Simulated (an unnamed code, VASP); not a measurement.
## H4Au2O3: VASP beside the unnamed code

The input INCAR:

```
SYSTEM = H4Au2O3
ALGO = Normal
EDIFF = 1E-6
ENCUT = 520
GGA = PE
GGA_COMPAT = .FALSE.
ISIF = 2
ISMEAR = 0
LASPH = .TRUE.
LCHARG = .TRUE.
LMAXMIX = 4
LNONCOLLINEAR = .TRUE.
LORBIT = 11
LORBMOM = .TRUE.
LREAL = .FALSE.
LSORBIT = .TRUE.
LVHAR = .TRUE.
LWAVE = .FALSE.
MAGMOM = 0 0 0 0 0 0 0 0 0 0 0 0 0 0 0 0 0 0 0 0 0 0 0 0 0 0 0
NBANDS = 79
NELM = 200
NELMDL = -8
PREC = Accurate
SIGMA = 0.01
```

File KPOINTS:

```
k-points
0
G
  1 1 1
  0 0 0
```

Contents of POSCAR:

```
H4Au2O3
1.0
   10.5500000000      0.0000000000      0.0000000000
    0.0000000000      9.6300000000      0.0000000000
    0.0000000000      0.0000000000     17.7800000000
Au O H
2 3 4
Direct
    0.5001545000      0.4925887900      0.6075213700
    0.5001545000      0.5072429900      0.3923250800
    0.5001545000      0.4999158900      0.4999235100
    0.5001545000      0.4814205600      0.7281406100
    0.5001545000      0.5184112100      0.2717058500
    0.5737687200      0.5325420600      0.7467530900
    0.4265402800      0.5325420600      0.7467530900
    0.5737687200      0.4672897200      0.2530933600
    0.4265402800      0.4672897200      0.2530933600
```

Input for the unnamed code:

```yaml
crystal:
  lattice:
    - [10.55, 0.0, 0.0]
    - [0.0, 9.63, 0.0]
    - [0.0, 0.0, 17.78]
  atoms:
    - { symbol: Au, position: [0.5001545, 0.49258879, 0.60752137] }
    - { symbol: Au, position: [0.5001545, 0.50724299, 0.39232508] }
    - { symbol: O, position: [0.5001545, 0.49991589, 0.49992351] }
    - { symbol: O, position: [0.5001545, 0.48142056, 0.72814061] }
    - { symbol: H, position: [0.57376872, 0.53254206, 0.74675309] }
    - { symbol: H, position: [0.42654028, 0.53254206, 0.74675309] }
    - { symbol: O, position: [0.5001545, 0.51841121, 0.27170585] }
    - { symbol: H, position: [0.57376872, 0.46728972, 0.25309336] }
    - { symbol: H, position: [0.42654028, 0.46728972, 0.25309336] }
basis:
  ecutwfc: 420
  ecutrho_ratio: 4
kpoints:
  mp_grid: { grid: [1, 1, 1] }
hamiltonian:
  xc: pbe
scf:
  occupations: { method: gaussian, width: 0.01 }
output:
  forces: true
  eigenvalues: true
  populations: true
  write_density: true
  write_potential: true
  elf: true
  volumetric_format: npy
magnetization:
  noncollinear: true
  spin_orbit: true
```

Alike in both runs: task single point; functional PBE; k mesh 1 × 1 × 1; occupations gaussian, width 0.01 eV; non-collinear spin, spin-orbit coupling.

|  | VASP | unnamed code |
| --- | --- | --- |
| version | VASP 6.6.1 | unnamed code |
| potentials or method | VASP PAW PBE potentials, release 64 (Au_sv_GW, O, H) | plane waves, PAW |
| plane-wave cutoff (eV) | 520 | 420 |
| valence electrons in the cell | 60 | 60 |

VASP gave:

```
rms of the force components (eV/Å) : 0.073
```

Q: What did the unnamed code give for the same quantities?

A: rms of the force components (eV/Å): 0.103.

With one functional, cell and mesh, what is left measures potentials, basis and numerics. The unnamed code's warnings: structure snapped to symmetry, xc potential rough in thin density.

Cost of the runs:

|  | VASP | unnamed code |
| --- | --- | --- |
| wall time | not given | 33 s |
| run on | 1 core | 2 threads |
| processor | Intel Xeon Platinum 8488C (Sapphire Rapids) | Arm Neoverse V1 |
| launch command | `mpirun -np 1 vasp_ncl > vasp.out` | `dft run input.yaml --threads 2 --pin off --max-ram 5120MiB --backend cpu --events-out ev --progress --plain --runs-dir out` |

Each run was timed once on a host shared with other jobs, which can slow it. A run may also have computed things that aren't shown. The unnamed code was a development build.
